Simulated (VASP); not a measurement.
# AlNi (Pm-3m) in VASP: single point with LDA

Aim: the single point of AlNi with LDA.

Program: VASP 6.6.1. These are calculated values, not measurements. Logs are shortened: lines on timing, memory, paths and dates and some standing lists are left out, and cuts for length are marked.

## (1) The cell of the first run

Symmetry: Pm-3m, No. 221, cubic system. The conventional cell has a = 2.881 Å, b = 2.881 Å, c = 2.881 Å, α = 90.00°, β = 90.00°, γ = 90.00°. Al (site symmetry m-3m) has 8 Ni at 2.50 Å and 6 Al at 2.88 Å within 3.3 Å. Within 3.3 Å of Ni (site symmetry m-3m) lie 8 Al at 2.50 Å and 6 Ni at 2.88 Å.

## (2) Single point, LDA, collinear spin, ferromagnetic start

INCAR

```
SYSTEM = AlNi
PREC     = Accurate       ! precision mode
ENCUT    = 600            ! plane-wave cutoff, eV
EDIFF    = 1E-6           ! SCF threshold, eV
ISMEAR   = -1             ! smearing method
SIGMA    = 0.15           ! smearing width, eV
LREAL    = .FALSE.        ! projectors in reciprocal space
LASPH    = .TRUE.         ! aspherical terms in the spheres
NELM     = 200            ! most SCF steps
ALGO     = Normal         ! electronic algorithm
ISIF     = 2              ! what is computed and relaxed
LWAVE    = .FALSE.        ! write WAVECAR
LCHARG   = .FALSE.        ! write CHGCAR
ISPIN    = 2              ! spin polarisation
MAGMOM   = 0 2            ! initial moments
LORBIT   = 11             ! projections on sites
LMAXMIX  = 4              ! l up to which the mixer works
NBANDS   = 18             ! bands
GGA_COMPAT= .FALSE.
```

KPOINTS

```
Automatic mesh
0
G
  10 10 10
  0 0 0
```

POSCAR

```
AlNi
1.0
    2.8810000000      0.0000000000      0.0000000000
    0.0000000000      2.8810000000      0.0000000000
    0.0000000000      0.0000000000      2.8810000000
Al Ni
1 1
Direct
    0.0000000000      0.0000000000      0.0000000000
    0.5000000000      0.5000000000      0.5000000000
```

Potentials or basis: VASP PAW LDA potentials, release 64 (Al, Ni).

Run with:

```bash
> cat potpaw_LDA.64/Al/POTCAR potpaw_LDA.64/Ni/POTCAR > POTCAR
> mpirun -np 1 vasp_std > vasp.out
```

OUTCAR:

```text
SYSTEM = AlNi
   PREC = Accurate
   ENCUT = 600
   EDIFF = 1E-6
   ISMEAR = -1
   LREAL = .FALSE.
   LASPH = .TRUE.
   NELM = 200
   ISIF = 2
   ISPIN = 2
   LORBIT = 11

 ion  position               nearest neighbor table
   1  0.000  0.000  0.000-   2 2.50   2 2.50   2 2.50   2 2.50   2 2.50   2 2.50   2 2.50   2 2.50

   2  0.500  0.500  0.500-   1 2.50   1 2.50   1 2.50   1 2.50   1 2.50   1 2.50   1 2.50   1 2.50

  LATTYP: Found a simple cubic cell.
 ALAT       =     2.8810000000

  Lattice vectors:

 A1 = (   2.8810000000,   0.0000000000,   0.0000000000)
 A2 = (   0.0000000000,   2.8810000000,   0.0000000000)
 A3 = (   0.0000000000,   0.0000000000,   2.8810000000)

Analysis of symmetry for initial positions (statically):
=====================================================================
 Subroutine PRICEL returns:
 Original cell was already a primitive cell.

 Routine SETGRP: Setting up the symmetry group for a
 simple cubic supercell.

 Subroutine GETGRP returns: Found 48 space group operations
 (whereof 48 operations were pure point group operations)
 out of a pool of 48 trial point group operations.

The static configuration has the point symmetry O_h .

Analysis of symmetry for dynamics (positions and initial velocities):
=====================================================================
 Subroutine PRICEL returns:
 Original cell was already a primitive cell.

 Routine SETGRP: Setting up the symmetry group for a
 simple cubic supercell.

 Subroutine GETGRP returns: Found 48 space group operations
 (whereof 48 operations were pure point group operations)
 out of a pool of 48 trial point group operations.

The dynamic configuration has the point symmetry O_h .

Analysis of structural, dynamic, and magnetic symmetry:
=====================================================================
 Subroutine PRICEL returns:
 Original cell was already a primitive cell.

 Routine SETGRP: Setting up the symmetry group for a
 simple cubic supercell.

 Subroutine GETGRP returns: Found 48 space group operations
 (whereof 48 operations were pure point group operations)
 out of a pool of 48 trial point group operations.

The overall configuration has the point symmetry O_h .

 Subroutine INISYM returns: Found 48 space group operations
 (whereof 48 operations are pure point group operations),
 and found     1 'primitive' translations

----------------------------------------------------------------------------------------

                                     Primitive cell

  volume of cell :      23.9128

  direct lattice vectors                    reciprocal lattice vectors
     2.881000000  0.000000000  0.000000000     0.347101701  0.000000000  0.000000000
     0.000000000  2.881000000  0.000000000     0.000000000  0.347101701  0.000000000
     0.000000000  0.000000000  2.881000000     0.000000000  0.000000000  0.347101701

  length of vectors
     2.881000000  2.881000000  2.881000000     0.347101701  0.347101701  0.347101701

  position of ions in fractional coordinates (direct lattice)
     0.000000000  0.000000000  0.000000000
     0.500000000  0.500000000  0.500000000

  ion indices of the primitive-cell ions
   primitive index   ion index
                 1           1
                 2           2

----------------------------------------------------------------------------------------

 KPOINTS: Automatic mesh

Automatic generation of k-mesh.
 Grid dimensions read from file:
 generate k-points for:   10   10   10

 Generating k-lattice:

  Cartesian coordinates                     Fractional coordinates (reciprocal lattice)
     0.034710170  0.000000000  0.000000000     0.100000000  0.000000000  0.000000000
     0.000000000  0.034710170  0.000000000     0.000000000  0.100000000  0.000000000
     0.000000000  0.000000000  0.034710170     0.000000000  0.000000000  0.100000000

  Length of vectors
     0.034710170  0.034710170  0.034710170

  Shift w.r.t. Gamma in fractional coordinates (k-lattice)
     0.000000000  0.000000000  0.000000000

 Subroutine IBZKPT returns following result:
 ===========================================

 Found     56 irreducible k-points:

 Following reciprocal coordinates:
            Coordinates               Weight
  0.000000  0.000000  0.000000      1.000000
  0.100000  0.000000  0.000000      6.000000
  0.200000  0.000000  0.000000      6.000000
  0.300000  0.000000  0.000000      6.000000
  0.400000  0.000000  0.000000      6.000000
  0.500000  0.000000  0.000000      3.000000
[... 16 lines left out ...]
  0.200000  0.100000  0.100000     24.000000
  0.300000  0.100000  0.100000     24.000000
 [... further k-points ...]
   k-points           NKPTS =     56   k-points in BZ     NKDIM =     56   number of bands    NBANDS=     18
   number of dos      NEDOS =    301   number of ions     NIONS =      2
   total plane-waves  NPLWV =  13824
   dimension x,y,z NGX =    24 NGY =   24 NGZ =   24
   dimension x,y,z NGXF=    48 NGYF=   48 NGZF=   48
   ions per type =               1   1
   NGX,Y,Z   is equivalent  to a cutoff of  13.85, 13.85, 13.85 a.u.
   NGXF,Y,Z  is equivalent  to a cutoff of  27.70, 27.70, 27.70 a.u.
 SYSTEM =  AlNi
   PREC   = accura    normal or accurate (medium, high low for compatibility)
   ISTART =      0    job   : 0-new  1-cont  2-samecut
   ICHARG =      2    charge: 1-file 2-atom 10-const
   ISPIN  =      2    spin polarized calculation?
   LNONCOLLINEAR =      F non collinear calculations
   LSORBIT =      F    spin-orbit coupling
   LASPH  =      T    aspherical Exc in radial PAW
   ENCUT  =  600.0 eV  44.10 Ry    6.64 a.u.   5.75  5.75  5.75*2*pi/ulx,y,z
   NELM   =    200;   NELMIN=  2; NELMDL= -5     # of ELM steps
   EDIFF  = 0.1E-05   stopping-criterion for ELM
   LREAL  =      F    real-space projection
   EDIFFG = 0.1E-04   stopping-criterion for IOM
   NSW    =      0    number of steps for IOM
   IBRION =     -1    ionic relax: 0-MD 1-quasi-New 2-CG
   NFREE  =      0    steps in history (QN), initial steepest desc. (CG)
   ISIF   =      2    stress and relaxation
   ISYM   =      2    0-nonsym 1-usesym 2-fastsym
   POTIM  = 0.5000    time-step for ionic-motion
   TEBEG  =    0.0;   TEEND  =   0.0 temperature during run
   PSTRESS=    0.0 pullay stress
   NELECT =      13.0000    total number of electrons
   NUPDOWN=      -1.0000    fix difference up-down
   EMIN   =  10.00;   EMAX   =-10.00  energy-range for DOS
   EFERMI =   0.00;   METHOD = LEGACY
   ISMEAR =    -1;   SIGMA  =   0.15  broadening in eV -4-tet -1-fermi 0-gaus
   EFERMI_NEDOS =   21; number of points for ismear=-14 and -15
   IALGO  =     38    algorithm
   IMIX   =      4    mixing-type and parameters
     AMIX     =   0.40;   BMIX     =  1.00
     AMIX_MAG =   1.60;   BMIX_MAG =  1.00
  volume/ion in A,a.u.               =      11.96        80.69
  Fermi-wavevector in a.u.,A,eV,Ry     =   1.336122  2.524904 24.289410  1.785221
  Thomas-Fermi vector in A             =   2.464773
   LORBIT       =     11    0 simple, 1 ext, 2 COOP (PROOUT), +10 PAW based schemes
   GGA     = CA    functional components
   LHFCALC =     F    Hartree Fock is set to
   AEXX    =    0.0000 exact exchange contribution
   IVDW    =     0    specifies the selected vdW correction
   LEPSILON=     F    determine dielectric tensor
   LRPA    =     F    only Hartree local field effects (RPA)
 spin polarized calculation
  energy-cutoff  :      600.00
  volume of cell :       23.91
 maximum number of plane-waves:       840
 NGX is ok and might be reduce to    24

 number of electron      13.0000015 magnetization      -0.0011841

 number of electron      13.0000015 magnetization       0.0001144

 Free energy of the ion-electron system (eV)
  ---------------------------------------------------
  ext. energy  EPLUGINS =         0.00000000
  ---------------------------------------------------
  free energy    TOTEN  =       -12.19735823 eV

  energy without entropy =      -12.13856051  energy(sigma->0) =      -12.16795937

 E-fermi :   9.7819     XC(G=0): -12.3009

 val. band max:        9.7487646278   @ k =   0.4000   0.4000   0.2000
 cond. band min:       9.8338301562   @ k =   0.4000   0.3000   0.2000
 fundamental gap:      0.0850655284
 Fermi energy:         9.7819116278

 spin component 1

 k-point     1 :       0.0000    0.0000    0.0000
  band No.  band energies     occupation
      1      -1.3332      1.00000
      2       6.4971      1.00000
      3       6.4971      1.00000
      4       8.1763      0.99998
      5       8.1763      0.99998
      6       8.1763      0.99998
[... 10 lines left out ...]
     17      33.2216      0.00000
     18      33.2216      0.00000
[... 463 lines left out ...]
 k-point    24 :       0.3000    0.1000    0.1000
  band No.  band energies     occupation
      1       0.6333      1.00000
      2       5.9128      1.00000
      3       6.8153      1.00000
      4       7.5863      1.00000
      5       7.6669      1.00000
      6       8.0908      0.99999
[... 10 lines left out ...]
     17      30.6858      0.00000
     18      34.9426      0.00000

 [... further k-points ...]

 spin component 2

 k-point     1 :       0.0000    0.0000    0.0000
  band No.  band energies     occupation
      1      -1.3332      1.00000
      2       6.4973      1.00000
      3       6.4973      1.00000
      4       8.1764      0.99998
      5       8.1764      0.99998
      6       8.1764      0.99998
[... 10 lines left out ...]
     17      33.2215      0.00000
     18      33.2215      0.00000
[... 463 lines left out ...]
 k-point    24 :       0.3000    0.1000    0.1000
  band No.  band energies     occupation
      1       0.6333      1.00000
      2       5.9129      1.00000
      3       6.8155      1.00000
      4       7.5865      1.00000
      5       7.6670      1.00000
      6       8.0909      0.99999
[... 10 lines left out ...]
     17      30.6858      0.00000
     18      34.9426      0.00000

 [... further k-points ...]

------------------------ aborting loop because EDIFF is reached ----------------------------------------

  FORCE on cell =-STRESS in cart. coord.  units (eV):
  Direction    XX          YY          ZZ          XY          YZ          ZX
  --------------------------------------------------------------------------------------
  -------------------------------------------------------------------------------------
  Total       -1.2111119     -1.2111119     -1.2111119      0.0000000     -0.0000000      0.0000000
  in kB      -81.1456180    -81.1456180    -81.1456180      0.0000000     -0.0000000      0.0000000
  external PRESSURE =     -81.1456180 kB  Pullay stress =       0.0000000 kB

 VOLUME and BASIS-vectors are now :
 -----------------------------------------------------------------------------
  energy-cutoff  :      600.00
  volume of cell :       23.91
      direct lattice vectors                 reciprocal lattice vectors
     2.881000000  0.000000000  0.000000000     0.347101701  0.000000000  0.000000000
     0.000000000  2.881000000  0.000000000     0.000000000  0.347101701  0.000000000
     0.000000000  0.000000000  2.881000000     0.000000000  0.000000000  0.347101701

 POSITION                                       TOTAL-FORCE (eV/Angst)
 -----------------------------------------------------------------------------------
      0.00000      0.00000      0.00000         0.000000      0.000000      0.000000
      1.44050      1.44050      1.44050         0.000000      0.000000      0.000000
 -----------------------------------------------------------------------------------
    total drift:                                0.000000      0.000000     -0.000000

  FREE ENERGIE OF THE ION-ELECTRON SYSTEM (eV)
  ---------------------------------------------------
  free  energy   TOTEN  =       -12.1973582281 eV

  energy  without entropy=      -12.1385605129  energy(sigma->0) =      -12.16795937

 total charge

# of ion       s       p       d       tot
------------------------------------------
    1        0.389   0.418   0.000   0.807
    2        0.481   0.517   8.493   9.491
--------------------------------------------------
tot          0.870   0.935   8.493  10.298

 magnetization (x)

# of ion       s       p       d       tot
------------------------------------------
    1       -0.000  -0.000   0.000  -0.000
    2        0.000   0.000   0.000   0.000
--------------------------------------------------
tot          0.000  -0.000   0.000   0.000
```

It took 20 s on 1 thread of Intel Xeon 8481C, shared host; peak memory 0.17 GiB.

Results:

```yaml
Free_energy: -12.1974 eV
Pressure: -8.1 GPa
Net_moment: 0.00 μB per cell
Valence_electrons_inside_the_program's_atomic_spheres: Al 0.81; Ni 9.49
```

Levels at points of the mesh, in eV from the Fermi level:
Spin up:
```csv
k point,band 2,band 3,band 4,band 5,band 6,band 7,band 8,band 9,band 10,band 11
"(0.00, 0.00, 0.00)",-3.28,-3.28,-1.61,-1.61,-1.61,5.44,5.44,5.44,8.19,8.19
"(0.50, 0.00, 0.00)",-6.78,-2.82,-2.31,-2.31,-1.52,-0.71,8.34,9.95,9.95,10.79
"(0.50, 0.50, 0.00)",-3.42,-2.86,-2.86,-2.14,-2.14,-1.08,1.42,2.44,12.10,15.11
"(0.50, 0.50, 0.50)",-4.13,-4.13,-1.05,-1.05,2.00,2.00,2.00,3.57,4.46,4.46
```
Spin down:
```
           k point  band 2  band 3  band 4  band 5  band 6  band 7  band 8  band 9  band 10  band 11
(0.00, 0.00, 0.00)   -3.28   -3.28   -1.61   -1.61   -1.61    5.44    5.44    5.44     8.19     8.19
(0.50, 0.00, 0.00)   -6.78   -2.82   -2.31   -2.31   -1.52   -0.71    8.34    9.95     9.95    10.79
(0.50, 0.50, 0.00)   -3.42   -2.86   -2.86   -2.14   -2.14   -1.08    1.42    2.44    12.10    15.11
(0.50, 0.50, 0.50)   -4.13   -4.13   -1.05   -1.05    2.00    2.00    2.00    3.57     4.46     4.46
```

Caveat: the cell stands under tension; the moments typed at the start vanished in this run.
